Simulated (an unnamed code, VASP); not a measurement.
## One calculation of SiC, two programs

```
Si C
1.0
     3.07536    0.00000    0.00000
    -1.53768    2.66334    0.00000
     0.00000    0.00000    5.19955
Si C
2 2
Direct
  0.33333 0.66667 0.00061
  0.66667 0.33333 0.50061
  0.33333 0.66667 0.37439
  0.66667 0.33333 0.87439
```

Change from the starting cell: uniaxial_z strain +3.0%.

Alike in both runs: task single point; functional HSE06; k mesh 6 × 6 × 4; no spin polarisation.

|  | VASP | unnamed code |
| --- | --- | --- |
| version | VASP 6.6.1 | unnamed code |
| potentials or method | VASP PAW PBE potentials, release 64 (Si, C) | plane waves, PAW |
| plane-wave cutoff (eV) | 520 | 420 |
| occupations | gaussian, width 0.01 eV | fixed |
| valence electrons in the cell | 16 | 16 |

|  | VASP | unnamed code | unnamed code less VASP |
| --- | --- | --- | --- |
| gap on the k mesh at the Fermi level (eV) | 3.02 | 3.02 | -0.001 |
| pressure (GPa) | -7.7 | -7.4 | +0.34 |
| traceless stress, the component that is largest in VASP (GPa) | -10.17 | -10.15 | +0.015 |
| rms of the force components (eV/Å) | 0.005 | 0.004 | -0.0012 |

Atom by atom the forces differ by 0.001 eV/Å (rms over components). The unnamed code's warnings: stress exchange threshold loose, stress scf threshold loose.

How long it took:

|  | VASP | unnamed code |
| --- | --- | --- |
| wall time | not given | 24 s |
| run on | 1 core | 2 threads |
| processor | AMD EPYC 9R45 (Zen 5) | AMD EPYC 7R13 (Zen 3) |
| GPUs | none | 1 NVIDIA H100 GPU |
| launch command | `mpirun -np 1 vasp_std > vasp.out` | not recorded |

Each run was timed once on a host shared with other jobs, which can slow it. A run may also have computed things that aren't shown. The unnamed code was a development build. These times show the scale of the cost.
